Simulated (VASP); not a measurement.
Write the native input for VASP 6.6.1 that does the following.

```yaml
Task: single point
Functional: PBEsol
Potentials_or_basis: VASP PAW PBE potentials, release 64 (Sn_d)
Cutoff: 500 eV
k_mesh: 6 × 6 × 6
Occupations: fermi-dirac, width 0.05 eV
Spin: no spin polarisation
Dipole_correction: no
Further_INCAR_settings: ALGO = Normal; EDIFF = 1e-06; NBANDS = 13
```

The structure of Sn lies in POSCAR:

```
Sn
1.0
    0.0000000000      3.6038180000      3.6038180000
    3.6038180000      0.0000000000      3.6038180000
    3.6038180000      3.6038180000      0.0000000000
Sn
1
Direct
    0.0000000000      0.0000000000      0.0000000000
```

This isn't the form of Sn at room conditions, which is tetragonal (white tin).

These files were run (other wordings do the same):

INCAR

```
SYSTEM = Sn
ALGO = Normal
EDIFF = 1E-6
ENCUT = 500
GGA = PS
GGA_COMPAT = .FALSE.
ISIF = 2
ISMEAR = -1
LASPH = .TRUE.
LCHARG = .FALSE.
LREAL = .FALSE.
LWAVE = .FALSE.
NBANDS = 13
NELM = 120
PREC = Accurate
SIGMA = 0.05
```

KPOINTS

```
k-points
0
G
  6 6 6
  0 0 0
```

Potentials or basis: VASP PAW PBE potentials, release 64 (Sn_d).

Launch:

```sh
$ cat potpaw_PBE.64/Sn_d/POTCAR > POTCAR
$ mpirun -np 1 vasp_std > vasp.out
```

It gave:

```json
{"Pressure": "-3.7 GPa", "Band gap on the k mesh": "zero (bands 7 and 8 overlap by 1.68 eV)"}
```

Caveat: the cell stands under tension; the PAW data sets were made with another functional, which shifts forces and pressure a little; spin-orbit coupling is left out, which moves the levels of the heavy elements.

Run time: 21 s on 1 thread of Intel(R) Xeon(R) Platinum 8259CL CPU @ 2.50GHz (Skylake/Cascade Lake), on a shared host, peak memory 0.23 GiB.
